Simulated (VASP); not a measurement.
Set up this calculation in VASP 6.6.1, as the native input.

| Property | Result |
| --- | --- |
| Task | single point |
| Functional | PBEsol |
| Potentials or basis | VASP PAW PBE potentials, release 64 (La, H) |
| Cutoff | 500 eV |
| k mesh | 7 × 7 × 7 |
| Occupations | fermi-dirac, width 0.1 eV |
| Spin | no spin polarisation |
| Dipole correction | no |
| Further INCAR settings | ALGO = Normal; EDIFF = 1e-06; NBANDS = 15 |

The structure of LaH3 lies in POSCAR:

```
LaH3
1.0
    3.8899725276      0.0000000000      0.0000000000
    1.9449862638      3.3688150289      0.0000000000
    1.9449862638      1.1229383430      3.1761492687
La H
1 3
Direct
    0.0000000000      0.0000000000      0.0000000000
    0.5000000000      0.5000000000      0.5000000000
    0.7500000000      0.7500000000      0.7500000000
    0.2500000000      0.2500000000      0.2500000000
```

The input as run:

INCAR

```
  PREC = Accurate
  ENCUT = 500
  EDIFF = 1E-6
  ISMEAR = -1
  SIGMA = 0.1
  LREAL = False
  LASPH = True
  NELM = 200
  ALGO = Normal
  ISIF = 2
  LWAVE = False
  LCHARG = False
  GGA = PS
  NBANDS = 15
  GGA_COMPAT = False
  LMAXMIX = 6
```

KPOINTS

```
Automatic mesh
0
Gamma
  7 7 7
```

Potentials or basis: VASP PAW PBE potentials, release 64 (La, H).

The run is started by

```console
$ cat potpaw_PBE.64/La/POTCAR potpaw_PBE.64/H/POTCAR > POTCAR
$ mpirun -np 1 vasp_std > vasp.out
```

Results of the run:

| Item | Value |
| --- | --- |
| Pressure | -0.2 GPa |
| Band gap on the k mesh | zero (bands 7 and 8 overlap by 0.13 eV) |

Caveat: the PAW data sets were made with another functional, which shifts forces and pressure a little; spin-orbit coupling is left out, which moves the levels of the heavy elements.

Run time: 25 s on 1 thread of Intel Xeon 8481C (shared host), peak memory 0.17 GiB.
